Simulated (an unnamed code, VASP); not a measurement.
**One calculation of TaSi2, two programs**

The input INCAR:

```
PREC = Accurate
ENCUT = 600
EDIFF = 1E-6
ISMEAR = 0
SIGMA = 0.1
LREAL = False
LASPH = True
NELM = 60
ALGO = Normal
ISIF = 3
LWAVE = False
LCHARG = False
GGA = PE
IBRION = 2
NSW = 100
EDIFFG = -0.01
```

KPOINTS

```
Automatic mesh
0
Gamma
  18 18 18
```

POSCAR

```
TaSi2
1.0
    1.8011973514      1.0399217757      4.3590888338
   -1.8011973514      1.0399217757      4.3590888338
    0.0000000000     -2.0798435514      4.3590888338
Ta Si
1 2
Direct
    0.5000000000      0.5000000000      0.5000000000
    0.2895555290      0.2895555290      0.2895555290
    0.7104444710      0.7104444710      0.7104444710
```

Input for the unnamed code:

```yaml
crystal:
  lattice:
    - [1.8011973309, 1.0399217638, 4.359088919]
    - [-1.8011973309, 1.0399217638, 4.359088919]
    - [0.0, -2.0798435277, 4.359088919]
  atoms:
    - { symbol: Ta, position: [0.5, 0.5, 0.5] }
    - { symbol: Si, position: [0.2895555294, 0.2895555294, 0.2895555294] }
    - { symbol: Si, position: [0.7104444706, 0.7104444706, 0.7104444706] }
basis:
  ecutwfc: 420
kpoints:
  mp_grid: { grid: [18, 18, 18] }
hamiltonian:
  xc: pbe
scf:
  occupations: { method: gaussian, width: 0.1 }
output:
  forces: true
  stress: true
  eigenvalues: true
  write_density: true
  write_potential: true
  elf: true
  volumetric_format: npy
relax:
  adjacent_minimum: "off"
  f_tol: 0.01
  max_steps: 80
  cell: { stress_tol: 0.05 }
```

Alike in both runs: task relaxation of cell and atoms; functional PBE; k mesh 18 × 18 × 18; occupations gaussian, width 0.1 eV; no spin polarisation.

```csv
,VASP,unnamed code
version,VASP 6.6.1,unnamed code
potentials or method,"VASP PAW PBE potentials, release 64 (Ta_pv, Si)","scalar-relativistic, plane waves, PAW"
plane-wave cutoff (eV),600,420
valence electrons in the cell,19,21
```

The unnamed code gave:

```
gap on the k mesh at the Fermi level, each at its own relaxed structure (eV)  : none
relaxed volume (Å³/atom)                                                      : 16.35
relaxed length of the cell vector where the two differ most in proportion (Å) : 4.823
```

Which values does VASP return?

gap on the k mesh at the Fermi level, each at its own relaxed structure (eV): none; relaxed volume (Å³/atom): 16.36; relaxed length of the cell vector where the two differ most in proportion (Å): 4.824.

A gap of «none» marks a metal or a gap that the smearing closes. VASP's potentials hold 19 valence electrons a cell and the unnamed code's 21, so a difference there can come from the potentials and not from the codes.

Spin-orbit coupling is off throughout.

Run times:

- unnamed code: 59 s of wall time on 1 thread of an Intel Xeon 6975P-C (Granite Rapids), started by `dft run input.yaml --threads 1 --pin off --max-ram 2560MiB --backend cpu --events-out ev --progress --plain --runs-dir out`.

Each time is that of a single run on a host shared with other jobs, which can slow it. The unnamed code's time covers its whole relaxation, of 5 steps. The unnamed code was a development build. These times show the scale of the cost.
